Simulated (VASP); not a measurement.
Write the native input for VASP 6.6.1 that does the following.

| Property | Result |
| --- | --- |
| Task | single point |
| Functional | LDA |
| Potentials or basis | VASP PAW LDA potentials, release 64 (Li_sv) |
| Cutoff | 520 eV |
| k mesh | 17 × 17 × 17 |
| Occupations | fermi-dirac, width 0.08 eV |
| Spin | no spin polarisation |
| Dipole correction | no |
| Further INCAR settings | ALGO = Normal; EDIFF = 1e-06; NBANDS = 8 |

The structure of Li lies in POSCAR:

```
Li
1.0
    0.0000000000      1.9490620297      1.9490620297
    1.9490620297      0.0000000000      1.9490620297
    1.9490620297      1.9490620297      0.0000000000
Li
1
Direct
    0.0000000000      0.0000000000      0.0000000000
```

This isn't the form of Li at room conditions, which is bcc.

One way to write it, as run:

INCAR

```
  ALGO = Normal
  EDIFF = 1E-6
  ENCUT = 520
  ISIF = 2
  ISMEAR = -1
  LASPH = T
  LCHARG = F
  LREAL = F
  LWAVE = F
  NBANDS = 8
  NELM = 60
  PREC = Accurate
  SIGMA = 0.08
```

KPOINTS

```
k-points
0
Gamma
  17 17 17
```

Potentials or basis: VASP PAW LDA potentials, release 64 (Li_sv).

Command:

```sh
$ cat potpaw_LDA.64/Li_sv/POTCAR > POTCAR
$ mpirun -np 1 vasp_std > vasp.out
```

It gave:

```
Band gap on the k mesh : zero (an odd number of electrons rules out a gap without spin polarisation)
```

It took 8.7 s on 1 thread of Intel(R) Xeon(R) Platinum 8488C (Sapphire Rapids), on a shared host, peak memory 0.12 GiB.
